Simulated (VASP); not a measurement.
# PbS (P-6m2) in VASP: further runs, part 2 of 2

VASP 6.6.1. The steps go on from the part before.

## (3) Single point, PBE0, non-collinear spin, zero start, spin-orbit coupling

File POSCAR:

```
PbS
1.0
    4.0896976867      0.0000000000      0.0000000000
   -2.0448488433      3.5417820905      0.0000000000
    0.0000000000      0.0000000000      3.7881670000
Pb S
1 1
Direct
    0.0000000000      0.0000000000      0.0000000000
    0.6666666667      0.3333333333      0.5000000000
```

File INCAR.step1:

```
PREC     = Accurate       # precision mode
ENCUT    = 520            # plane-wave cutoff, eV
EDIFF    = 1E-5           # SCF threshold, eV
ISMEAR   = -1             # smearing method
SIGMA    = 0.05           # smearing width, eV
LREAL    = False          # projectors in reciprocal space
LASPH    = True           # aspherical terms in the spheres
NELM     = 150            # most SCF steps
ALGO     = Normal         # electronic algorithm
ISIF     = 2              # what is computed and relaxed
LWAVE    = True           # write WAVECAR
LCHARG   = False          # write CHGCAR
MAGMOM   = 0 0 0 0 0 0    # initial moments
LORBIT   = 11             # projections on sites
LSORBIT  = True           # spin-orbit coupling
GGA_COMPAT= False        
LORBMOM  = True         
GGA      = PE             # functional
NBANDS   = 32             # bands
```

File INCAR.step2:

```
PREC     = Accurate       # precision mode
ENCUT    = 520            # plane-wave cutoff, eV
EDIFF    = 1E-6           # SCF threshold, eV
ISMEAR   = -1             # smearing method
SIGMA    = 0.05           # smearing width, eV
LREAL    = False          # projectors in reciprocal space
LASPH    = True           # aspherical terms in the spheres
NELM     = 150            # most SCF steps
ALGO     = Normal         # electronic algorithm
ISIF     = 2              # what is computed and relaxed
LWAVE    = False          # write WAVECAR
LCHARG   = False          # write CHGCAR
MAGMOM   = 0 0 0 0 0 0    # initial moments
LORBIT   = 11             # projections on sites
LSORBIT  = True           # spin-orbit coupling
GGA_COMPAT= False        
LORBMOM  = True         
GGA      = PE             # functional
LHFCALC  = True           # exact exchange
AEXX     = 0.25           # exact-exchange fraction
PRECFOCK = Normal       
ISTART   = 1            
NBANDS   = 32             # bands
```

File KPOINTS:

```
Automatic mesh
0
Gamma
  4 4 3
```

Potentials or basis: VASP PAW PBE potentials, release 64 (Pb_d, S).

Launch:

```console
$ cat potpaw_PBE.64/Pb_d/POTCAR potpaw_PBE.64/S/POTCAR > POTCAR
$ cp INCAR.step1 INCAR
$ mpirun -np 1 vasp_ncl > vasp.out
$ cp INCAR.step2 INCAR
$ mpirun -np 1 vasp_ncl > vasp.out
```

OUTCAR:

```text
PREC = Accurate
   ENCUT = 520
   EDIFF = 1E-6
   ISMEAR = -1
   LREAL = False
   LASPH = True
   NELM = 150
   ISIF = 2
   LORBIT = 11
   LSORBIT = True
   GGA = PE
   LHFCALC = True
   AEXX = 0.25
   PRECFOCK = Normal
   ISTART = 1

 ion  position               nearest neighbor table
   1  0.000  0.000  0.000-   2 3.03   2 3.03   2 3.03   2 3.03   2 3.03   2 3.03
   2  0.667  0.333  0.500-   1 3.03   1 3.03   1 3.03   1 3.03   1 3.03   1 3.03

  LATTYP: Found a hexagonal cell.
 ALAT       =     4.0896976867
 C/A-ratio  =     0.9262706660

  Lattice vectors:

 A1 = (   4.0896976867,   0.0000000000,   0.0000000000)
 A2 = (  -2.0448488433,   3.5417820905,   0.0000000000)
 A3 = (   0.0000000000,   0.0000000000,   3.7881670000)

Analysis of symmetry for initial positions (statically):
=====================================================================
 Subroutine PRICEL returns:
 Original cell was already a primitive cell.

 Routine SETGRP: Setting up the symmetry group for a
 hexagonal supercell.

 Subroutine GETGRP returns: Found 12 space group operations
 (whereof 12 operations were pure point group operations)
 out of a pool of 24 trial point group operations.

The static configuration has the point symmetry D_3h.

Analysis of symmetry for dynamics (positions and initial velocities):
=====================================================================
 Subroutine PRICEL returns:
 Original cell was already a primitive cell.

 Routine SETGRP: Setting up the symmetry group for a
 hexagonal supercell.

 Subroutine GETGRP returns: Found 12 space group operations
 (whereof 12 operations were pure point group operations)
 out of a pool of 24 trial point group operations.

The dynamic configuration has the point symmetry D_3h.

Analysis of structural, dynamic, and magnetic symmetry:
=====================================================================
 Subroutine PRICEL returns:
 Original cell was already a primitive cell.

 Routine SETGRP: Setting up the symmetry group for a
 hexagonal supercell.

 Subroutine GETGRP returns: Found 12 space group operations
 (whereof 12 operations were pure point group operations)
 out of a pool of 24 trial point group operations.

The overall configuration has the point symmetry D_3h.

 Subroutine INISYM returns: Found 12 space group operations
 (whereof 12 operations are pure point group operations),
 and found     1 'primitive' translations

----------------------------------------------------------------------------------------

                                     Primitive cell

  volume of cell :      54.8709

  direct lattice vectors                    reciprocal lattice vectors
     4.089697687  0.000000000  0.000000000     0.244516851  0.141171870  0.000000000
    -2.044848843  3.541782090  0.000000000     0.000000000  0.282343740  0.000000000
[... 484 lines left out ...]

  FORCE on cell =-STRESS in cart. coord.  units (eV):
  Direction    XX          YY          ZZ          XY          YZ          ZX
  --------------------------------------------------------------------------------------
  -------------------------------------------------------------------------------------
  Total       -0.7856646     -0.7856646     -0.5695672     -0.0000000      0.0000000      0.0000000
  in kB      -22.9406437    -22.9406437    -16.6308085     -0.0000000      0.0000000      0.0000000
  external PRESSURE =     -20.8373653 kB  Pullay stress =       0.0000000 kB

 VOLUME and BASIS-vectors are now :
 -----------------------------------------------------------------------------
  energy-cutoff  :      520.00
  volume of cell :       54.87
      direct lattice vectors                 reciprocal lattice vectors
     4.089697687  0.000000000  0.000000000     0.244516851  0.141171870  0.000000000
    -2.044848843  3.541782090  0.000000000     0.000000000  0.282343740  0.000000000
     0.000000000  0.000000000  3.788167000     0.000000000  0.000000000  0.263979914

 POSITION                                       TOTAL-FORCE (eV/Angst)
 -----------------------------------------------------------------------------------
      0.00000      0.00000      0.00000         0.000000      0.000000      0.000000
      2.04485      1.18059      1.89408        -0.000000     -0.000000      0.000000
 -----------------------------------------------------------------------------------
    total drift:                                0.000000      0.000000      0.000000

  FREE ENERGIE OF THE ION-ELECTRON SYSTEM (eV)
  ---------------------------------------------------
  free  energy   TOTEN  =       -11.6145816775 eV

  energy  without entropy=      -11.6145816775  energy(sigma->0) =      -11.61458168

 orbital moment (x)

 # of ion     p       d       tot
 ----------------------------------------
  1        -0.000  -0.000  -0.000
  2         0.000   0.000   0.000
 ----------------------------------------
           -0.000  -0.000  -0.000

 orbital moment (y)

 # of ion     p       d       tot
 ----------------------------------------
  1        -0.000  -0.000  -0.000
  2         0.000   0.000   0.000
 ----------------------------------------
            0.000  -0.000  -0.000

 orbital moment (z)

 # of ion     p       d       tot
 ----------------------------------------
  1        -0.000  -0.000  -0.000
  2         0.000   0.000   0.000
 ----------------------------------------
           -0.000  -0.000  -0.000

 Spin-Orbit-Coupling matrix elements

 Ion:    1  E_soc:     -0.7218785
 l=   1
     0.0000000    -0.0556860    -0.0552642
    -0.0556860     0.0000000    -0.0556860
    -0.0552642    -0.0556860     0.0000000
 l=   2
     0.0000000    -0.0128972     0.0000000    -0.0128972    -0.0521634
    -0.0128972     0.0000000    -0.0388701    -0.0128107    -0.0128972
     0.0000000    -0.0388701     0.0000000    -0.0388701     0.0000000
    -0.0128972    -0.0128107    -0.0388701     0.0000000    -0.0128972
    -0.0521634    -0.0128972     0.0000000    -0.0128972     0.0000000
 l=   3
     0.0000000     0.0000000     0.0000000     0.0000000     0.0000000     0.0000000     0.0000000
     0.0000000     0.0000000     0.0000000     0.0000000     0.0000000     0.0000000     0.0000000
     0.0000000     0.0000000     0.0000000     0.0000000     0.0000000     0.0000000     0.0000000
     0.0000000     0.0000000     0.0000000     0.0000000     0.0000000     0.0000000     0.0000000
     0.0000000     0.0000000     0.0000000     0.0000000     0.0000000     0.0000000     0.0000000
     0.0000000     0.0000000     0.0000000     0.0000000     0.0000000     0.0000000     0.0000000
     0.0000000     0.0000000     0.0000000     0.0000000     0.0000000     0.0000000     0.0000000

 Ion:    2  E_soc:     -0.0048132
 l=   1
     0.0000000    -0.0007088    -0.0009890
    -0.0007088     0.0000000    -0.0007088
    -0.0009890    -0.0007088     0.0000000
 l=   2
     0.0000000     0.0000000     0.0000000     0.0000000     0.0000000
     0.0000000     0.0000000     0.0000000     0.0000000     0.0000000
     0.0000000     0.0000000     0.0000000     0.0000000     0.0000000
     0.0000000     0.0000000     0.0000000     0.0000000     0.0000000
     0.0000000     0.0000000     0.0000000     0.0000000     0.0000000
 l=   3
     0.0000000     0.0000000     0.0000000     0.0000000     0.0000000     0.0000000     0.0000000
     0.0000000     0.0000000     0.0000000     0.0000000     0.0000000     0.0000000     0.0000000
     0.0000000     0.0000000     0.0000000     0.0000000     0.0000000     0.0000000     0.0000000
     0.0000000     0.0000000     0.0000000     0.0000000     0.0000000     0.0000000     0.0000000
     0.0000000     0.0000000     0.0000000     0.0000000     0.0000000     0.0000000     0.0000000
     0.0000000     0.0000000     0.0000000     0.0000000     0.0000000     0.0000000     0.0000000
     0.0000000     0.0000000     0.0000000     0.0000000     0.0000000     0.0000000     0.0000000

 total charge

# of ion       s       p       d       tot
------------------------------------------
    1        1.508   0.481   9.842  11.831
    2        1.353   2.323   0.000   3.676
--------------------------------------------------
tot          2.861   2.804   9.842  15.507

 magnetization (x)

# of ion       s       p       d       tot
------------------------------------------
    1       -0.000   0.000   0.000  -0.000
    2        0.000   0.000   0.000   0.000
--------------------------------------------------
tot         -0.000   0.000   0.000  -0.000

 magnetization (y)

# of ion       s       p       d       tot
------------------------------------------
    1        0.000   0.000   0.000   0.000
    2       -0.000  -0.000   0.000  -0.000
--------------------------------------------------
tot          0.000   0.000   0.000   0.000

 magnetization (z)

# of ion       s       p       d       tot
------------------------------------------
    1        0.000   0.000   0.000   0.000
    2        0.000  -0.000   0.000  -0.000
--------------------------------------------------
tot          0.000  -0.000   0.000  -0.000
```

It took 40 min on 1 thread of Oxide Virtual Turin-like, shared host; peak memory 0.28 GiB.

Results:

| Property | Result |
| --- | --- |
| Free energy | -11.6146 eV |
| Pressure | -2.1 GPa |
| Net moment | 0.00 μB per cell |
| Valence electrons inside the program's atomic spheres | Pb 11.83; S 3.68 |

Stress tensor (GPa, compression positive):
```
-2.29  0.00  0.00
 0.00 -2.29  0.00
 0.00  0.00 -1.66
```

Moments on the atoms (μB; x, y, z):
```
Pb  0.00 0.00 0.00
S   0.00 0.00 0.00
```

Caveat: the k points lie up to 0.55 Å⁻¹ apart; the PAW data sets were made with another functional, which shifts forces and pressure a little.
